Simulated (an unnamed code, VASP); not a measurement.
## Two plane-wave programs on PbF2

Contents of INCAR:

```
ALGO = Normal
EDIFF = 1E-6
ENCUT = 520
ISIF = 2
ISMEAR = 0
LASPH = True
LCHARG = False
LREAL = False
LWAVE = False
NBANDS = 21
NELM = 60
PREC = Accurate
SIGMA = 0.01
```

Contents of KPOINTS:

```
k-points
0
Gamma
  8 8 8
```

POSCAR

```
PbF2
1.0
    0.0000000000      2.9458076056      2.9458076056
    2.9458076056      0.0000000000      2.9458076056
    2.9458076056      2.9458076056      0.0000000000
Pb F
1 2
Direct
    0.0000000000      0.0000000000      0.0000000000
    0.2500000000      0.2500000000      0.2500000000
    0.7500000000      0.7500000000      0.7500000000
```

Input for the unnamed code:

```yaml
crystal:
  lattice:
    - [0.0, 2.9458076056, 2.9458076056]
    - [2.9458076056, 0.0, 2.9458076056]
    - [2.9458076056, 2.9458076056, 0.0]
  atoms:
    - { symbol: Pb, position: [0.0, 0.0, 0.0] }
    - { symbol: F, position: [0.25, 0.25, 0.25] }
    - { symbol: F, position: [0.75, 0.75, 0.75] }
kpoints:
  mp_grid: { grid: [8, 8, 8] }
  band_path:
    path:
      - [0.0, 0.0, 0.0]
      - [0.5, 0.0, 0.5]
      - [0.625, 0.25, 0.625]
      - [0.375, 0.375, 0.75]
      - [0.5, 0.5, 0.5]
      - [0.5, 0.25, 0.75]
      - [0.25, -0.5, -0.25]
      - [0.0, 0.5, 0.5]
    npoints: 1
hamiltonian:
  xc: lda
scf:
  occupations: { method: fixed }
  n_extra_bands: 4
output:
  forces: true
  stress: true
  eigenvalues: true
```

Alike in both runs: task single point; functional LDA; k mesh 8 × 8 × 8; no spin polarisation.

```csv
,VASP,unnamed code
version,VASP 6.6.1,unnamed code
potentials or method,"VASP PAW LDA potentials, release 64 (Pb_d, F)","plane waves, PAW"
plane-wave cutoff (eV),520,420
occupations,"gaussian, width 0.01 eV",fixed
valence electrons in the cell,28,28
```

The unnamed code gave:

- gap on the k mesh at the Fermi level (eV): 4.26
- pressure (GPa): -3.3

**Question.** Estimate VASP's values.

**Answer.** gap on the k mesh at the Fermi level (eV): 4.22; pressure (GPa): -3.3.

LDA's correlation is that of Perdew and Zunger in VASP and of Perdew and Wang (1992) in the unnamed code.

Neither program's run includes spin-orbit coupling.

Run times:

- unnamed code: 0.96 s of wall time on 2 threads (processor not recorded), started by `dft run input.yaml --threads 2 --pin off --max-ram 2211MiB --backend cpu --events-out ev --progress --plain --runs-dir out`.

Each run was timed once on a shared host, so it is rough. A run may also have computed things that aren't shown. The unnamed code was a development build. These times show the scale of the cost.
